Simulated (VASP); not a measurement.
# NiO2 in VASP: single point with PBE+D3(BJ)

Aim: the single point of NiO2 with PBE+D3(BJ).

Program: VASP 6.6.1. These are calculated values, not measurements. Logs are shortened: lines on timing, memory, paths and dates and some standing lists are left out, and cuts for length are marked.

### Step 1. The cell of the first run

The cell holds a slab with vacuum, 6 atoms: a = 2.811 Å, b = 2.811 Å, c = 21.282 Å, α = 90.00°, β = 90.00°, γ = 120.00°.

### Step 2. Single point, PBE+D3(BJ)

INCAR reads:

```
SYSTEM = NiO2
ALGO = Normal
DIPOL = 0.5 0.5 0.366
EDIFF = 1E-6
ENCUT = 520
GGA = PE
GGA_COMPAT = .FALSE.
IDIPOL = 3
ISIF = 2
ISMEAR = 0
IVDW = 12
LASPH = .TRUE.
LCHARG = .FALSE.
LDIPOL = .TRUE.
LREAL = .FALSE.
LWAVE = .FALSE.
NBANDS = 31
NELM = 120
NELMDL = -8
PREC = Accurate
SIGMA = 0.05
```

KPOINTS reads:

```
k-points
0
G
  12 12 1
  0 0 0
```

POSCAR reads:

```
NiO2
1.0
    2.8111734675      0.0000000000      0.0000000000
   -1.4055867338      2.4345350371      0.0000000000
    0.0000000000      0.0000000000     21.2823647969
O Ni
4 2
Direct
    0.9966341143      0.9932682285      0.2114426683
    0.6632971815      0.3265943631      0.3003041466
    0.8299638482      0.9932610297      0.4318684736
    1.1633007809      1.6599348952      0.5207299519
    0.3299656479      0.6599312958      0.2558734075
    1.4966323146      1.3265979625      0.4762992127
```

Potentials or basis: VASP PAW PBE potentials, release 64 (O, Ni).

On the command line:

```bash
$ cat potpaw_PBE.64/O/POTCAR potpaw_PBE.64/Ni/POTCAR > POTCAR
$ mpirun -np 1 vasp_std > vasp.out
```

OUTCAR:

```text
SYSTEM = NiO2
   EDIFF = 1E-6
   ENCUT = 520
   GGA = PE
   ISIF = 2
   ISMEAR = 0
   IVDW = 12
   LASPH = .TRUE.
   LREAL = .FALSE.
   NELM = 120
   NELMDL = -8
   PREC = Accurate
 IVDW          = 12

 ion  position               nearest neighbor table
   1  0.997  0.993  0.211-   5 1.88   5 1.88   5 1.88
   2  0.663  0.327  0.300-   5 1.88   5 1.88   5 1.88
   3  0.830  0.993  0.432-   6 1.88   6 1.88   6 1.88
   4  0.163  0.660  0.521-   6 1.88   6 1.88   6 1.88
   5  0.330  0.660  0.256-   2 1.88   1 1.88   2 1.88   2 1.88   1 1.88   1 1.88
   6  0.497  0.327  0.476-   3 1.88   4 1.88   3 1.88   3 1.88   4 1.88   4 1.88

  LATTYP: Found a hexagonal cell.
 ALAT       =     2.8111734675
 C/A-ratio  =     7.5706337737

  Lattice vectors:

 A1 = (   2.8111734675,   0.0000000000,   0.0000000000)
 A2 = (  -1.4055867338,   2.4345350371,   0.0000000000)
 A3 = (   0.0000000000,   0.0000000000,  21.2823647969)

Analysis of symmetry for initial positions (statically):
=====================================================================
 Subroutine PRICEL returns:
 Original cell was already a primitive cell.

 Routine SETGRP: Setting up the symmetry group for a
 hexagonal supercell.

 Subroutine GETGRP returns: Found  1 space group operations
 (whereof  1 operations were pure point group operations)
 out of a pool of 24 trial point group operations.

The static configuration has the point symmetry C_1 .

Analysis of symmetry for dynamics (positions and initial velocities):
=====================================================================
 Subroutine PRICEL returns:
 Original cell was already a primitive cell.

 Routine SETGRP: Setting up the symmetry group for a
 hexagonal supercell.

 Subroutine GETGRP returns: Found  1 space group operations
 (whereof  1 operations were pure point group operations)
 out of a pool of 24 trial point group operations.

The dynamic configuration has the point symmetry C_1 .

 Subroutine INISYM returns: Found  1 space group operations
 (whereof  1 operations are pure point group operations),
 and found     1 'primitive' translations

----------------------------------------------------------------------------------------

                                     Primitive cell

  volume of cell :     145.6544

  direct lattice vectors                    reciprocal lattice vectors
     2.811173468  0.000000000  0.000000000     0.355723335  0.205378026  0.000000000
    -1.405586734  2.434535037  0.000000000     0.000000000  0.410756052  0.000000000
     0.000000000  0.000000000 21.282364797     0.000000000  0.000000000  0.046987260

  length of vectors
     2.811173468  2.811162555 21.282364797     0.410754457  0.410756052  0.046987260

  position of ions in fractional coordinates (direct lattice)
     0.996634114  0.993268229  0.211442668
     0.663297181  0.326594363  0.300304147
     0.829963848  0.993261030  0.431868474
     0.163300781  0.659934895  0.520729952
     0.329965648  0.659931296  0.255873407
     0.496632315  0.326597963  0.476299213

  ion indices of the primitive-cell ions
   primitive index   ion index
                 1           1
                 2           2
                 3           3
                 4           4
                 5           5
                 6           6

----------------------------------------------------------------------------------------

 KPOINTS: k-points

Automatic generation of k-mesh.
 Grid dimensions read from file:
 generate k-points for:   12   12    1

 Generating k-lattice:

  Cartesian coordinates                     Fractional coordinates (reciprocal lattice)
     0.029643611  0.017114835  0.000000000     0.083333333  0.000000000  0.000000000
     0.000000000  0.034229671  0.000000000     0.000000000  0.083333333  0.000000000
     0.000000000  0.000000000  0.046987260     0.000000000  0.000000000  1.000000000

  Length of vectors
     0.034229538  0.034229671  0.046987260

  Shift w.r.t. Gamma in fractional coordinates (k-lattice)
     0.000000000  0.000000000  0.000000000

 Subroutine IBZKPT returns following result:
 ===========================================

 Found     74 irreducible k-points:

 Following reciprocal coordinates:
            Coordinates               Weight
  0.000000  0.000000  0.000000      1.000000
  0.083333  0.000000  0.000000      2.000000
  0.000000  0.083333  0.000000      2.000000
 -0.083333  0.083333  0.000000      2.000000
  0.166667  0.000000  0.000000      2.000000
  0.000000  0.166667  0.000000      2.000000
[... 16 lines left out ...]
  0.166667  0.083333  0.000000      2.000000
 -0.083333  0.250000  0.000000      2.000000
 [... further k-points ...]
   k-points           NKPTS =     74   k-points in BZ     NKDIM =     74   number of bands    NBANDS=     31
   number of dos      NEDOS =    301   number of ions     NIONS =      6
   total plane-waves  NPLWV =  92160
   dimension x,y,z NGX =    24 NGY =   24 NGZ =  160
   dimension x,y,z NGXF=    48 NGYF=   48 NGZF=  320
   ions per type =               4   2
   NGX,Y,Z   is equivalent  to a cutoff of  14.19, 14.19, 12.50 a.u.
   NGXF,Y,Z  is equivalent  to a cutoff of  28.39, 28.39, 25.00 a.u.
 SYSTEM =  NiO2
   PREC   = accura    normal or accurate (medium, high low for compatibility)
   ISTART =      0    job   : 0-new  1-cont  2-samecut
   ICHARG =      2    charge: 1-file 2-atom 10-const
   ISPIN  =      1    spin polarized calculation?
   LNONCOLLINEAR =      F non collinear calculations
   LSORBIT =      F    spin-orbit coupling
   LASPH  =      T    aspherical Exc in radial PAW
   ENCUT  =  520.0 eV  38.22 Ry    6.18 a.u.   5.23  5.23 39.57*2*pi/ulx,y,z
   NELM   =    120;   NELMIN=  2; NELMDL= -8     # of ELM steps
   EDIFF  = 0.1E-05   stopping-criterion for ELM
   LREAL  =      F    real-space projection
   EDIFFG = 0.1E-04   stopping-criterion for IOM
   NSW    =      0    number of steps for IOM
   IBRION =     -1    ionic relax: 0-MD 1-quasi-New 2-CG
   NFREE  =      0    steps in history (QN), initial steepest desc. (CG)
   ISIF   =      2    stress and relaxation
   ISYM   =      2    0-nonsym 1-usesym 2-fastsym
   POTIM  = 0.5000    time-step for ionic-motion
   TEBEG  =    0.0;   TEEND  =   0.0 temperature during run
   PSTRESS=    0.0 pullay stress
   NELECT =      44.0000    total number of electrons
   NUPDOWN=      -1.0000    fix difference up-down
   EMIN   =  10.00;   EMAX   =-10.00  energy-range for DOS
   EFERMI =   0.00;   METHOD = LEGACY
   ISMEAR =     0;   SIGMA  =   0.05  broadening in eV -4-tet -1-fermi 0-gaus
   EFERMI_NEDOS =   21; number of points for ismear=-14 and -15
   IALGO  =     38    algorithm
   IMIX   =      4    mixing-type and parameters
     AMIX     =   0.40;   BMIX     =  1.00
     AMIX_MAG =   1.60;   BMIX_MAG =  1.00
  volume/ion in A,a.u.               =      24.28       163.82
  Fermi-wavevector in a.u.,A,eV,Ry     =   1.098461  2.075790 16.417007  1.206616
  Thomas-Fermi vector in A             =   2.234839
   LORBIT       =      0    0 simple, 1 ext, 2 COOP (PROOUT), +10 PAW based schemes
   GGA     = PE    functional components
   LHFCALC =     F    Hartree Fock is set to
   AEXX    =    0.0000 exact exchange contribution
   IVDW    =    12    specifies the selected vdW correction
   LEPSILON=     F    determine dielectric tensor
   LRPA    =     F    only Hartree local field effects (RPA)
 non-spin polarized calculation
 Gauss-broadening in eV      SIGMA  =   0.05
  energy-cutoff  :      520.00
  volume of cell :      145.65
 maximum number of plane-waves:      3964
 NGX is ok and might be reduce to    24
   NGX = 11   NGY = 11   NGZ = 79

 dipolmoment           0.000000      0.000000     -0.000004 electrons x Angstroem

 number of electron      44.0000006 magnetization

 dipolmoment           0.000000      0.000000      0.000322 electrons x Angstroem

 Free energy of the ion-electron system (eV)
  ---------------------------------------------------
  ext. energy  EPLUGINS =         0.00000000
  ---------------------------------------------------
  free energy    TOTEN  =       -34.92760622 eV

  energy without entropy =      -34.92760622  energy(sigma->0) =      -34.92760622

 E-fermi :  -3.1957     XC(G=0):  -5.0717

 val. band max:       -3.4698483009   @ k =  -0.0833   0.1667   0.0000
 cond. band min:      -2.3671315638   @ k =   0.2500   0.0000   0.0000
 fundamental gap:      1.1027167371
 Fermi energy:        -3.1957408821

 k-point     1 :       0.0000    0.0000    0.0000
  band No.  band energies     occupation
      1     -22.8556      2.00000
      2     -22.8082      2.00000
      3     -20.6084      2.00000
      4     -20.5272      2.00000
      5      -8.8703      2.00000
      6      -8.7834      2.00000
[... 23 lines left out ...]
     30       5.4938      0.00000
     31       5.7815      0.00000

 k-point     2 :       0.0833    0.0000    0.0000
  band No.  band energies     occupation
      1     -22.7671      2.00000
      2     -22.7202      2.00000
      3     -20.6095      2.00000
      4     -20.5314      2.00000
      5      -8.8677      2.00000
      6      -8.8249      2.00000
[... 23 lines left out ...]
     30       5.6910      0.00000
     31       6.0176      0.00000

 k-point     3 :       0.0000    0.0833    0.0000
  band No.  band energies     occupation
      1     -22.7670      2.00000
      2     -22.7203      2.00000
      3     -20.6093      2.00000
      4     -20.5316      2.00000
      5      -8.8674      2.00000
      6      -8.8268      2.00000
[... 23 lines left out ...]
     30       5.6904      0.00000
     31       6.0176      0.00000

 k-point     4 :      -0.0833    0.0833    0.0000
  band No.  band energies     occupation
      1     -22.7670      2.00000
      2     -22.7204      2.00000
      3     -20.6092      2.00000
      4     -20.5317      2.00000
      5      -8.8672      2.00000
      6      -8.8277      2.00000
[... 23 lines left out ...]
     30       5.6902      0.00000
     31       6.0176      0.00000

 k-point     5 :       0.1667    0.0000    0.0000
  band No.  band energies     occupation
      1     -22.5149      2.00000
      2     -22.4695      2.00000
      3     -20.6161      2.00000
      4     -20.5464      2.00000
      5      -8.9889      2.00000
      6      -8.9104      2.00000
[... 23 lines left out ...]
     30       6.2499      0.00000
     31       6.6627      0.00000
[... 542 lines left out ...]
     30       6.0687      0.00000
     31       6.4582      0.00000

 k-point    22 :      -0.1667    0.0833    0.0000
  band No.  band energies     occupation
      1     -22.5966      2.00000
      2     -22.5511      2.00000
      3     -20.6129      2.00000
      4     -20.5413      2.00000
      5      -8.9493      2.00000
      6      -8.8845      2.00000
[... 23 lines left out ...]
     30       6.0696      0.00000
     31       6.4582      0.00000

 k-point    23 :       0.1667    0.0833    0.0000
  band No.  band energies     occupation
      1     -22.2827      2.00000
      2     -22.2389      2.00000
      3     -20.6264      2.00000
      4     -20.5641      2.00000
      5      -9.0359      2.00000
      6      -8.9330      2.00000
[... 23 lines left out ...]
     30       6.7611      0.00000
     31       7.2456      0.00000

 k-point    24 :      -0.0833    0.2500    0.0000
  band No.  band energies     occupation
      1     -22.2816      2.00000
      2     -22.2399      2.00000
      3     -20.6245      2.00000
      4     -20.5661      2.00000
      5      -9.0367      2.00000
      6      -8.9332      2.00000
[... 23 lines left out ...]
     30       6.7601      0.00000
     31       7.2446      0.00000

 [... further k-points ...]

------------------------ aborting loop because EDIFF is reached ----------------------------------------

 vacuum level on the upper side and lower side of the slab       (xc-potential included)        -0.215        -0.224

 Edisp (eV)   -0.75534

 E8    (eV) :    -0.2703

  FORCE on cell =-STRESS in cart. coord.  units (eV):
  Direction    XX          YY          ZZ          XY          YZ          ZX
  --------------------------------------------------------------------------------------
  -------------------------------------------------------------------------------------
  Total       0.29771     0.30609    -0.03018    -0.02398    -0.02155     0.03585
  in kB       3.27478     3.36699    -0.33193    -0.26376    -0.23708     0.39430
  external pressure =        2.10 kB  Pullay stress =        0.00 kB

 VOLUME and BASIS-vectors are now :
 -----------------------------------------------------------------------------
  energy-cutoff  :      520.00
  volume of cell :      145.65
      direct lattice vectors                 reciprocal lattice vectors
     2.811173468  0.000000000  0.000000000     0.355723335  0.205378026  0.000000000
    -1.405586734  2.434535037  0.000000000     0.000000000  0.410756052  0.000000000
     0.000000000  0.000000000 21.282364797     0.000000000  0.000000000  0.046987260

 POSITION                                       TOTAL-FORCE (eV/Angst)
 -----------------------------------------------------------------------------------
      1.40559      2.41815      4.50000        -0.005418      0.001249     -0.070024
      1.40559      0.79511      6.39118        -0.015349      0.006701      0.054938
      0.93706      2.41813      9.19118         0.009491     -0.008010     -0.057411
     -0.46853      1.60663     11.08236         0.000768     -0.002396      0.068515
     -0.00000      1.60663      5.44559         0.009337     -0.000906      0.051424
      0.93706      0.79511     10.13677         0.001172      0.003363     -0.047442
 -----------------------------------------------------------------------------------
    total drift:                               -0.000029      0.003051      0.000161

  FREE ENERGIE OF THE ION-ELECTRON SYSTEM (eV)
  ---------------------------------------------------
  free  energy   TOTEN  =       -35.6829441858 eV

  energy  without entropy=      -35.6829441858  energy(sigma->0) =      -35.68294419

 vacuum level on the upper side and lower side of the slab         4.402         4.394
```

Wall time 7.5 min (1 thread of Intel Xeon Platinum 8488C (Sapphire Rapids), shared host); peak memory 0.45 GiB.

What came out:

```yaml
Free_energy: -35.6829 eV
Largest_force: 0.070 eV/Å
Band_gap_on_the_k_mesh: 1.10 eV, indirect (least direct gap 1.33 eV)
Dispersion_energy_per_atom: -0.126 eV
```

Forces in eV/Å, atoms in the order of the input:
```
O   -0.005  0.001 -0.070
O   -0.015  0.007  0.055
O    0.009 -0.008 -0.057
O    0.001 -0.002  0.069
Ni   0.009 -0.001  0.051
Ni   0.001  0.003 -0.047
```
